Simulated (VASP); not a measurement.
# Ni2Ge (P6_3/mmc) in VASP: single point with PBEsol

Aim: the single point of Ni2Ge with PBEsol.

Program: VASP 6.6.1. These are calculated values, not measurements. Logs are shortened: lines on timing, memory, paths and dates and some standing lists are left out, and cuts for length are marked.

**1. The cell of the first run**

Symmetry: P6_3/mmc, No. 194, hexagonal system. The conventional cell has a = 3.972 Å, b = 3.972 Å, c = 5.014 Å, α = 90.00°, β = 90.00°, γ = 120.00°. Within 3.0 Å of Ni (site symmetry -6m2) lie 5 Ge at 2.29 to 2.51 Å and 6 Ni at 2.61 Å. Within 3.3 Å of Ni (site symmetry -3m) lie 8 Ni at 2.51 to 2.61 Å and 6 Ge at 2.61 Å. Within 3.0 Å of Ge (site symmetry -6m2) lie 11 Ni at 2.29 to 2.61 Å.

**2. Single point, PBEsol**

The input, INCAR:

```
ALGO     = Fast           # electronic algorithm
EDIFF    = 1E-6           # SCF threshold, eV
ENCUT    = 520            # plane-wave cutoff, eV
GGA      = PS             # functional
ISIF     = 2              # what is computed and relaxed
ISMEAR   = 0              # smearing method
LASPH    = True           # aspherical terms in the spheres
LCHARG   = False          # write CHGCAR
LREAL    = False          # projectors in reciprocal space
LWAVE    = False          # write WAVECAR
NBANDS   = 43             # bands
NELM     = 60             # most SCF steps
PREC     = Accurate       # precision mode
SIGMA    = 0.1            # smearing width, eV
```

The input, KPOINTS:

```
k-points
0
Gamma
  12 12 8
```

The input, POSCAR:

```
Ni2Ge
1.0
    3.9718354734      0.0000000000      0.0000000000
   -1.9859177367      3.4397104196      0.0000000000
    0.0000000000      0.0000000000      5.0144413899
Ni Ge
4 2
Direct
    0.6666666667      0.3333333333      0.2500000000
    0.0000000000      0.0000000000      0.5000000000
    0.0000000000      0.0000000000      0.0000000000
    0.3333333333      0.6666666667      0.7500000000
    0.3333333333      0.6666666667      0.2500000000
    0.6666666667      0.3333333333      0.7500000000
```

Potentials or basis: VASP PAW PBE potentials, release 64 (Ni, Ge_d).

The run is started by

```
$ cat potpaw_PBE.64/Ni/POTCAR potpaw_PBE.64/Ge_d/POTCAR > POTCAR
$ mpirun -np 1 vasp_std > vasp.out
```

OUTCAR:

```text
EDIFF = 1E-6
   ENCUT = 520
   GGA = PS
   ISIF = 2
   ISMEAR = 0
   LASPH = True
   LREAL = False
   NELM = 60
   PREC = Accurate

 ion  position               nearest neighbor table
   1  0.667  0.333  0.250-   5 2.29   5 2.29   5 2.29   6 2.51   6 2.51   2 2.61   3 2.61   2 2.61
                             3 2.61   2 2.61   3 2.61
   2  0.000  0.000  0.500-   3 2.51   3 2.51   4 2.61   5 2.61   6 2.61   1 2.61   4 2.61   5 2.61
                             1 2.61   6 2.61   1 2.61   6 2.61   4 2.61   5 2.61
   3  0.000  0.000  0.000-   2 2.51   2 2.51   4 2.61   5 2.61   6 2.61   1 2.61   4 2.61   5 2.61
                             1 2.61   6 2.61   1 2.61   6 2.61   4 2.61   5 2.61
   4  0.333  0.667  0.750-   6 2.29   6 2.29   6 2.29   5 2.51   5 2.51   2 2.61   3 2.61   3 2.61
                             2 2.61   3 2.61   2 2.61
   5  0.333  0.667  0.250-   1 2.29   1 2.29   1 2.29   4 2.51   4 2.51   3 2.61   2 2.61   3 2.61
                             2 2.61   3 2.61   2 2.61
   6  0.667  0.333  0.750-   4 2.29   4 2.29   4 2.29   1 2.51   1 2.51   3 2.61   2 2.61   2 2.61
                             3 2.61   2 2.61   3 2.61

  LATTYP: Found a hexagonal cell.
 ALAT       =     3.9718354734
 C/A-ratio  =     1.2624997746

  Lattice vectors:

 A1 = (   3.9718354734,   0.0000000000,   0.0000000000)
 A2 = (  -1.9859177367,   3.4397104196,   0.0000000000)
 A3 = (   0.0000000000,   0.0000000000,   5.0144413899)

Analysis of symmetry for initial positions (statically):
=====================================================================
 Subroutine PRICEL returns:
 Original cell was already a primitive cell.

 Routine SETGRP: Setting up the symmetry group for a
 hexagonal supercell.

 Subroutine GETGRP returns: Found 24 space group operations
 (whereof 12 operations were pure point group operations)
 out of a pool of 24 trial point group operations.

The static configuration has the point symmetry D_3d.
 The point group associated with its full space group is D_6h.

Analysis of symmetry for dynamics (positions and initial velocities):
=====================================================================
 Subroutine PRICEL returns:
 Original cell was already a primitive cell.

 Routine SETGRP: Setting up the symmetry group for a
 hexagonal supercell.

 Subroutine GETGRP returns: Found 24 space group operations
 (whereof 12 operations were pure point group operations)
 out of a pool of 24 trial point group operations.

The dynamic configuration has the point symmetry D_3d.
 The point group associated with its full space group is D_6h.

 Subroutine INISYM returns: Found 24 space group operations
 (whereof 12 operations are pure point group operations),
 and found     1 'primitive' translations

----------------------------------------------------------------------------------------

                                     Primitive cell

  volume of cell :      68.5071

  direct lattice vectors                    reciprocal lattice vectors
     3.971835473  0.000000000  0.000000000     0.251772765  0.145361074  0.000000000
    -1.985917737  3.439710420  0.000000000     0.000000000  0.290722148  0.000000000
     0.000000000  0.000000000  5.014441390     0.000000000  0.000000000  0.199424008

  length of vectors
     3.971835473  3.971835473  5.014441390     0.290722148  0.290722148  0.199424008

  position of ions in fractional coordinates (direct lattice)
     0.666666667  0.333333333  0.250000000
     0.000000000  0.000000000  0.500000000
     0.000000000  0.000000000  0.000000000
     0.333333333  0.666666667  0.750000000
     0.333333333  0.666666667  0.250000000
     0.666666667  0.333333333  0.750000000

  ion indices of the primitive-cell ions
   primitive index   ion index
                 1           1
                 2           2
                 3           3
                 4           4
                 5           5
                 6           6

----------------------------------------------------------------------------------------

 KPOINTS: k-points

Automatic generation of k-mesh.
 Grid dimensions read from file:
 generate k-points for:   12   12    8

 Generating k-lattice:

  Cartesian coordinates                     Fractional coordinates (reciprocal lattice)
     0.020981064  0.012113423  0.000000000     0.083333333  0.000000000  0.000000000
     0.000000000  0.024226846  0.000000000     0.000000000  0.083333333  0.000000000
     0.000000000  0.000000000  0.024928001     0.000000000  0.000000000  0.125000000

  Length of vectors
     0.024226846  0.024226846  0.024928001

  Shift w.r.t. Gamma in fractional coordinates (k-lattice)
     0.000000000  0.000000000  0.000000000

 Subroutine IBZKPT returns following result:
 ===========================================

 Found     95 irreducible k-points:

 Following reciprocal coordinates:
            Coordinates               Weight
  0.000000  0.000000  0.000000      1.000000
  0.083333 -0.000000  0.000000      6.000000
  0.166667 -0.000000  0.000000      6.000000
  0.250000 -0.000000  0.000000      6.000000
  0.333333 -0.000000  0.000000      6.000000
  0.416667  0.000000  0.000000      6.000000
[... 16 lines left out ...]
  0.250000 -0.000000  0.125000     12.000000
  0.333333 -0.000000  0.125000     12.000000
 [... further k-points ...]
   k-points           NKPTS =     95   k-points in BZ     NKDIM =     95   number of bands    NBANDS=     43
   number of dos      NEDOS =    301   number of ions     NIONS =      6
   total plane-waves  NPLWV =  36000
   dimension x,y,z NGX =    30 NGY =   30 NGZ =   40
   dimension x,y,z NGXF=    60 NGYF=   60 NGZF=   80
   ions per type =               4   2
   NGX,Y,Z   is equivalent  to a cutoff of  12.56, 12.56, 13.26 a.u.
   NGXF,Y,Z  is equivalent  to a cutoff of  25.11, 25.11, 26.52 a.u.
 SYSTEM =  unknown system
   PREC   = accura    normal or accurate (medium, high low for compatibility)
   ISTART =      0    job   : 0-new  1-cont  2-samecut
   ICHARG =      2    charge: 1-file 2-atom 10-const
   ISPIN  =      1    spin polarized calculation?
   LNONCOLLINEAR =      F non collinear calculations
   LSORBIT =      F    spin-orbit coupling
   LASPH  =      T    aspherical Exc in radial PAW
   ENCUT  =  520.0 eV  38.22 Ry    6.18 a.u.   7.38  7.38  9.32*2*pi/ulx,y,z
   NELM   =     60;   NELMIN=  2; NELMDL= -5     # of ELM steps
   EDIFF  = 0.1E-05   stopping-criterion for ELM
   LREAL  =      F    real-space projection
   EDIFFG = 0.1E-04   stopping-criterion for IOM
   NSW    =      0    number of steps for IOM
   IBRION =     -1    ionic relax: 0-MD 1-quasi-New 2-CG
   NFREE  =      0    steps in history (QN), initial steepest desc. (CG)
   ISIF   =      2    stress and relaxation
   ISYM   =      2    0-nonsym 1-usesym 2-fastsym
   POTIM  = 0.5000    time-step for ionic-motion
   TEBEG  =    0.0;   TEEND  =   0.0 temperature during run
   PSTRESS=    0.0 pullay stress
   NELECT =      68.0000    total number of electrons
   NUPDOWN=      -1.0000    fix difference up-down
   EMIN   =  10.00;   EMAX   =-10.00  energy-range for DOS
   EFERMI =   0.00;   METHOD = LEGACY
   ISMEAR =     0;   SIGMA  =   0.10  broadening in eV -4-tet -1-fermi 0-gaus
   EFERMI_NEDOS =   21; number of points for ismear=-14 and -15
   IALGO  =     68    algorithm
   IMIX   =      4    mixing-type and parameters
     AMIX     =   0.40;   BMIX     =  1.00
     AMIX_MAG =   1.60;   BMIX_MAG =  1.00
  volume/ion in A,a.u.               =      11.42        77.05
  Fermi-wavevector in a.u.,A,eV,Ry     =   1.633049  3.086015 36.284688  2.666849
  Thomas-Fermi vector in A             =   2.724918
   LORBIT       =      0    0 simple, 1 ext, 2 COOP (PROOUT), +10 PAW based schemes
   GGA     = PS    functional components
   LHFCALC =     F    Hartree Fock is set to
   AEXX    =    0.0000 exact exchange contribution
   IVDW    =     0    specifies the selected vdW correction
   LEPSILON=     F    determine dielectric tensor
   LRPA    =     F    only Hartree local field effects (RPA)
 non-spin polarized calculation
 RMM-DIIS sequential band-by-band and
 Gauss-broadening in eV      SIGMA  =   0.10
  energy-cutoff  :      520.00
  volume of cell :       68.51
 maximum number of plane-waves:      1866
 NGX is ok and might be reduce to    30
   NGX = 15   NGY = 15   NGZ = 19

 number of electron      68.0000036 magnetization

 Free energy of the ion-electron system (eV)
  ---------------------------------------------------
  ext. energy  EPLUGINS =         0.00000000
  ---------------------------------------------------
  free energy    TOTEN  =       -36.48121220 eV

  energy without entropy =      -36.46188394  energy(sigma->0) =      -36.47154807

 E-fermi :  10.3053     XC(G=0): -13.5061

 val. band max:       10.2966840077   @ k =   0.1667   0.1667   0.3750
 cond. band min:      10.3116088007   @ k =   0.2500   0.1667   0.3750
 fundamental gap:      0.0149247930
 Fermi energy:        10.3053183798

 k-point     1 :       0.0000    0.0000    0.0000
  band No.  band energies     occupation
      1     -14.4771      2.00000
      2     -14.4673      2.00000
      3     -14.4454      2.00000
      4     -14.4454      2.00000
      5     -14.4115      2.00000
      6     -14.4115      2.00000
[... 35 lines left out ...]
     42      14.8359      0.00000
     43      18.9850      0.00000

 k-point     2 :       0.0833   -0.0000    0.0000
  band No.  band energies     occupation
      1     -14.4767      2.00000
      2     -14.4670      2.00000
      3     -14.4457      2.00000
      4     -14.4450      2.00000
      5     -14.4122      2.00000
      6     -14.4113      2.00000
[... 35 lines left out ...]
     42      15.4731      0.00000
     43      18.4920      0.00000

 k-point     3 :       0.1667   -0.0000    0.0000
  band No.  band energies     occupation
      1     -14.4756      2.00000
      2     -14.4665      2.00000
      3     -14.4466      2.00000
      4     -14.4442      2.00000
      5     -14.4140      2.00000
      6     -14.4116      2.00000
[... 35 lines left out ...]
     42      17.1349      0.00000
     43      17.4628      0.00000

 k-point     4 :       0.2500   -0.0000    0.0000
  band No.  band energies     occupation
      1     -14.4741      2.00000
      2     -14.4659      2.00000
      3     -14.4478      2.00000
      4     -14.4433      2.00000
      5     -14.4162      2.00000
      6     -14.4138      2.00000
[... 863 lines left out ...]
     42      16.9390      0.00000
     43      17.3046      0.00000

 k-point    23 :       0.2500   -0.0000    0.1250
  band No.  band energies     occupation
      1     -14.4733      2.00000
      2     -14.4658      2.00000
      3     -14.4467      2.00000
      4     -14.4425      2.00000
      5     -14.4182      2.00000
      6     -14.4136      2.00000
[... 35 lines left out ...]
     42      17.2901      0.00000
     43      18.3982      0.00000

 k-point    24 :       0.3333   -0.0000    0.1250
  band No.  band energies     occupation
      1     -14.4718      2.00000
      2     -14.4654      2.00000
      3     -14.4477      2.00000
      4     -14.4418      2.00000
      5     -14.4193      2.00000
      6     -14.4152      2.00000
[... 35 lines left out ...]
     42      17.8864      0.00000
     43      18.9259      0.00000

 [... further k-points ...]

------------------------ aborting loop because EDIFF is reached ----------------------------------------

  FORCE on cell =-STRESS in cart. coord.  units (eV):
  Direction    XX          YY          ZZ          XY          YZ          ZX
  --------------------------------------------------------------------------------------
  -------------------------------------------------------------------------------------
  Total        0.0216271      0.0216271     -0.0294547      0.0000000      0.0000000      0.0000000
  in kB        0.5057939      0.5057939     -0.6888573      0.0000000      0.0000000      0.0000000
  external PRESSURE =       0.1075768 kB  Pullay stress =       0.0000000 kB

 VOLUME and BASIS-vectors are now :
 -----------------------------------------------------------------------------
  energy-cutoff  :      520.00
  volume of cell :       68.51
      direct lattice vectors                 reciprocal lattice vectors
     3.971835473  0.000000000  0.000000000     0.251772765  0.145361074  0.000000000
    -1.985917737  3.439710420  0.000000000     0.000000000  0.290722148  0.000000000
     0.000000000  0.000000000  5.014441390     0.000000000  0.000000000  0.199424008

 POSITION                                       TOTAL-FORCE (eV/Angst)
 -----------------------------------------------------------------------------------
      1.98592      1.14657      1.25361        -0.000000      0.000000      0.000000
      0.00000      0.00000      2.50722        -0.000000      0.000000      0.000000
      0.00000      0.00000      0.00000        -0.000000      0.000000      0.000000
     -0.00000      2.29314      3.76083         0.000000      0.000000      0.000000
     -0.00000      2.29314      1.25361         0.000000     -0.000000      0.000000
      1.98592      1.14657      3.76083        -0.000000      0.000000      0.000000
 -----------------------------------------------------------------------------------
    total drift:                                0.000000     -0.000000      0.000000

  FREE ENERGIE OF THE ION-ELECTRON SYSTEM (eV)
  ---------------------------------------------------
  free  energy   TOTEN  =       -36.4812122024 eV

  energy  without entropy=      -36.4618839368  energy(sigma->0) =      -36.47154807
```

Wall time 2.8 min (1 thread of Intel Xeon 6975P-C (Granite Rapids), shared host); peak memory 0.34 GiB.

What came out:

* Free energy: -36.4812 eV
* Pressure: 0.0 GPa
* Band gap on the k mesh: zero (bands 34 and 35 overlap by 2.78 eV)

Stress tensor (GPa, compression positive):
```
 0.05  0.00  0.00
 0.00  0.05  0.00
 0.00  0.00 -0.07
```

Caveat: the PAW data sets were made with another functional, which shifts forces and pressure a little.
